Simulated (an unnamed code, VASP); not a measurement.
# CCl in VASP and in the unnamed code

```
C Cl
1.0
     2.83705    0.00000    0.00000
    -1.41853    2.45696    0.00000
     0.00000    0.00000   32.00000
C Cl
2 2
Direct
  0.33333 0.66667 0.50780
  0.66667 0.33333 0.49220
  0.33333 0.66667 0.56255
  0.66667 0.33333 0.43745
```

Change from the starting cell: biaxial strain -0.020, atoms relaxed.

Alike in both runs: functional PBE; dispersion D3(BJ); k mesh 12 × 12 × 1; occupations gaussian, width 0.02 eV; no spin polarisation.

The unnamed code relaxed the structure, and its values are those at the end. VASP's run is a single point on that final structure, the one shown.

|  | VASP | unnamed code |
| --- | --- | --- |
| version | VASP 6.6.1 | unnamed code |
| potentials or method | VASP PAW PBE potentials, release 64 (C, Cl), cutoff 520 eV | scalar-relativistic, plane waves, PAW |
| valence electrons in the cell | 22 | 22 |

The unnamed code gave:

| Property | Result |
| --- | --- |
| gap on the k mesh at the Fermi level (eV) | 1.12 |
| least direct gap on the mesh (eV) | 1.12 |
| rms of the force components (eV/Å) | 0.001 |

Q: What did VASP give for the same quantities?

A: gap on the k mesh at the Fermi level (eV): 1.16; least direct gap on the mesh (eV): 1.16; rms of the force components (eV/Å): 0.062.

The unnamed code's warnings: stress scf threshold loose.
